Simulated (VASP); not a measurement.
# InSb in VASP: single point with PBE+D3(BJ)

Aim: the single point of InSb with PBE+D3(BJ).

Everything below comes from runs of VASP 6.6.1. Logs are shortened: lines on timing, memory, paths and dates and some standing lists are left out, and cuts for length are marked.

**1. The cell of the first run**

The cell holds a slab with vacuum, 4 atoms: a = 4.645 Å, b = 4.645 Å, c = 19.049 Å, α = 90.00°, β = 90.00°, γ = 120.00°.

**2. Single point, PBE+D3(BJ)**

Input file INCAR:

```
SYSTEM = InSb
PREC = Accurate
ENCUT = 400
EDIFF = 1E-6
ISMEAR = 0
SIGMA = 0.05
LREAL = .FALSE.
LASPH = .TRUE.
NELM = 120
ALGO = Normal
ISIF = 2
LWAVE = .FALSE.
LCHARG = .FALSE.
LDIPOL = .TRUE.
IDIPOL = 3
DIPOL = 0.5 0.5 0.382
GGA = PE
IVDW = 12
NBANDS = 26
GGA_COMPAT = .FALSE.
NELMDL = -8
```

Input file KPOINTS:

```
Automatic mesh
0
G
  6 6 1
  0 0 0
```

Input file POSCAR:

```
InSb
1.0
    4.6453223757      0.0000000000      0.0000000000
   -2.3226611879      4.0229671861      0.0000000000
    0.0000000000      0.0000000000     19.0491149520
In Sb
2 2
Direct
    0.3333333333      0.6666666667      0.2768925217
    0.0000000000      1.0000000000      0.5275371049
    0.6666666667      0.3333333333      0.2362314476
    0.3333333333      0.6666666667      0.4868760307
```

Potentials or basis: VASP PAW PBE potentials, release 64 (In_d, Sb).

Launch:

```console
$ cat potpaw_PBE.64/In_d/POTCAR potpaw_PBE.64/Sb/POTCAR > POTCAR
$ mpirun -np 1 vasp_std > vasp.out
```

OUTCAR:

```text
SYSTEM = InSb
   PREC = Accurate
   ENCUT = 400
   EDIFF = 1E-6
   ISMEAR = 0
   LREAL = .FALSE.
   LASPH = .TRUE.
   NELM = 120
   ISIF = 2
   GGA = PE
   IVDW = 12
   NELMDL = -8
 IVDW          = 12

 ion  position               nearest neighbor table
   1  0.333  0.667  0.277-   3 2.79   3 2.79   3 2.79
   2  0.000  0.000  0.528-   4 2.79   4 2.79   4 2.79
   3  0.667  0.333  0.236-   1 2.79   1 2.79   1 2.79
   4  0.333  0.667  0.487-   2 2.79   2 2.79   2 2.79

  LATTYP: Found a hexagonal cell.
 ALAT       =     4.6453223757
 C/A-ratio  =     4.1007089307

  Lattice vectors:

 A1 = (   4.6453223757,   0.0000000000,   0.0000000000)
 A2 = (  -2.3226611879,   4.0229671861,   0.0000000000)
 A3 = (   0.0000000000,   0.0000000000,  19.0491149520)

Analysis of symmetry for initial positions (statically):
=====================================================================
 Subroutine PRICEL returns:
 Original cell was already a primitive cell.

 Routine SETGRP: Setting up the symmetry group for a
 hexagonal supercell.

 Subroutine GETGRP returns: Found  6 space group operations
 (whereof  6 operations were pure point group operations)
 out of a pool of 24 trial point group operations.

The static configuration has the point symmetry C_3v.

Analysis of symmetry for dynamics (positions and initial velocities):
=====================================================================
 Subroutine PRICEL returns:
 Original cell was already a primitive cell.

 Routine SETGRP: Setting up the symmetry group for a
 hexagonal supercell.

 Subroutine GETGRP returns: Found  6 space group operations
 (whereof  6 operations were pure point group operations)
 out of a pool of 24 trial point group operations.

The dynamic configuration has the point symmetry C_3v.

 Subroutine INISYM returns: Found  6 space group operations
 (whereof  6 operations are pure point group operations),
 and found     1 'primitive' translations

----------------------------------------------------------------------------------------

                                     Primitive cell

  volume of cell :     355.9895

  direct lattice vectors                    reciprocal lattice vectors
     4.645322376  0.000000000  0.000000000     0.215270313  0.124286373  0.000000000
    -2.322661188  4.022967186  0.000000000     0.000000000  0.248572746  0.000000000
     0.000000000  0.000000000 19.049114952     0.000000000  0.000000000  0.052495877
[... 74 lines left out ...]
   IBRION =     -1    ionic relax: 0-MD 1-quasi-New 2-CG
   NFREE  =      0    steps in history (QN), initial steepest desc. (CG)
   ISIF   =      2    stress and relaxation
   ISYM   =      2    0-nonsym 1-usesym 2-fastsym
   POTIM  = 0.5000    time-step for ionic-motion
   TEBEG  =    0.0;   TEEND  =   0.0 temperature during run
   PSTRESS=    0.0 pullay stress
   NELECT =      36.0000    total number of electrons
   NUPDOWN=      -1.0000    fix difference up-down
   EMIN   =  10.00;   EMAX   =-10.00  energy-range for DOS
   EFERMI =   0.00;   METHOD = LEGACY
   ISMEAR =     0;   SIGMA  =   0.05  broadening in eV -4-tet -1-fermi 0-gaus
   EFERMI_NEDOS =   21; number of points for ismear=-14 and -15
   IALGO  =     38    algorithm
   IMIX   =      4    mixing-type and parameters
     AMIX     =   0.40;   BMIX     =  1.00
     AMIX_MAG =   1.60;   BMIX_MAG =  1.00
  volume/ion in A,a.u.               =      89.00       600.58
  Fermi-wavevector in a.u.,A,eV,Ry     =   0.762717  1.441326  7.915010  0.581737
  Thomas-Fermi vector in A             =   1.862240
   LORBIT       =      0    0 simple, 1 ext, 2 COOP (PROOUT), +10 PAW based schemes
   GGA     = PE    functional components
   LHFCALC =     F    Hartree Fock is set to
   AEXX    =    0.0000 exact exchange contribution
   IVDW    =    12    specifies the selected vdW correction
   LEPSILON=     F    determine dielectric tensor
   LRPA    =     F    only Hartree local field effects (RPA)
 non-spin polarized calculation
 Gauss-broadening in eV      SIGMA  =   0.05
  energy-cutoff  :      400.00
  volume of cell :      355.99
 maximum number of plane-waves:      6493
   NGX = 15   NGY = 15   NGZ = 63

 number of electron      36.0000026 magnetization

 dipolmoment           0.000000      0.000000     -0.151523 electrons x Angstroem

 Free energy of the ion-electron system (eV)
  ---------------------------------------------------
  ext. energy  EPLUGINS =         0.00000000
  ---------------------------------------------------
  free energy    TOTEN  =       -12.48680634 eV

  energy without entropy =      -12.48529139  energy(sigma->0) =      -12.48604887

 E-fermi :  -0.7836     XC(G=0):  -4.1844

 val. band max:       -0.8223411765   @ k =   0.0000   0.0000   0.0000
 cond. band min:      -0.7622174845   @ k =   0.0000   0.0000   0.0000
 fundamental gap:      0.0601236919
 Fermi energy:        -0.7835561592

 k-point     1 :       0.0000    0.0000    0.0000
  band No.  band energies     occupation
      1     -15.7753      2.00000
      2     -15.7122      2.00000
      3     -15.7122      2.00000
      4     -15.6376      2.00000
      5     -15.6376      2.00000
      6     -15.0310      2.00000
[... 192 lines left out ...]
     25       4.4815      0.00000
     26       4.7699      0.00000

------------------------ aborting loop because EDIFF is reached ----------------------------------------

 vacuum level on the upper side and lower side of the slab       (xc-potential included)        -0.719         0.668

 Edisp (eV)   -0.75256

 E8    (eV) :    -0.3706

  FORCE on cell =-STRESS in cart. coord.  units (eV):
  Direction    XX          YY          ZZ          XY          YZ          ZX
  --------------------------------------------------------------------------------------
  -------------------------------------------------------------------------------------
  Total       0.06745     0.06745    -1.26250    -0.00000     0.00000    -0.00000
  in kB       0.30356     0.30356    -5.68203    -0.00000     0.00000    -0.00000
  external pressure =       -1.69 kB  Pullay stress =        0.00 kB

 VOLUME and BASIS-vectors are now :
 -----------------------------------------------------------------------------
  energy-cutoff  :      400.00
  volume of cell :      355.99
      direct lattice vectors                 reciprocal lattice vectors
     4.645322376  0.000000000  0.000000000     0.215270313  0.124286373  0.000000000
    -2.322661188  4.022967186  0.000000000     0.000000000  0.248572746  0.000000000
     0.000000000  0.000000000 19.049114952     0.000000000  0.000000000  0.052495877

 POSITION                                       TOTAL-FORCE (eV/Angst)
 -----------------------------------------------------------------------------------
     -0.00000      2.68198      5.27456         0.000000     -0.000000      0.315968
      0.00000      0.00000     10.04911        -0.000000     -0.000000     -0.061774
      2.32266      1.34099      4.50000        -0.000000      0.000000     -0.020068
     -0.00000      2.68198      9.27456        -0.000000      0.000000     -0.234126
 -----------------------------------------------------------------------------------
    total drift:                                0.000001     -0.000000      0.001498

  FREE ENERGIE OF THE ION-ELECTRON SYSTEM (eV)
  ---------------------------------------------------
  free  energy   TOTEN  =       -13.2393619665 eV

  energy  without entropy=      -13.2378470103  energy(sigma->0) =      -13.23860449

 vacuum level on the upper side and lower side of the slab         2.769         4.239
```

Wall time 86 s (1 thread of Intel Xeon 8481C, shared host); peak memory 0.34 GiB.

Results:

* Free energy: -13.2394 eV
* Largest force: 0.316 eV/Å
* Band gap on the k mesh: 0.06 eV
* Dispersion energy per atom: -0.188 eV

Forces on the atoms (eV/Å):
```
In   0.000  0.000  0.316
In   0.000  0.000 -0.062
Sb   0.000  0.000 -0.020
Sb   0.000  0.000 -0.234
```

Caveat: semilocal functionals underestimate gaps, and a narrow one can read as zero; spin-orbit coupling is left out, which moves the levels of the heavy elements.
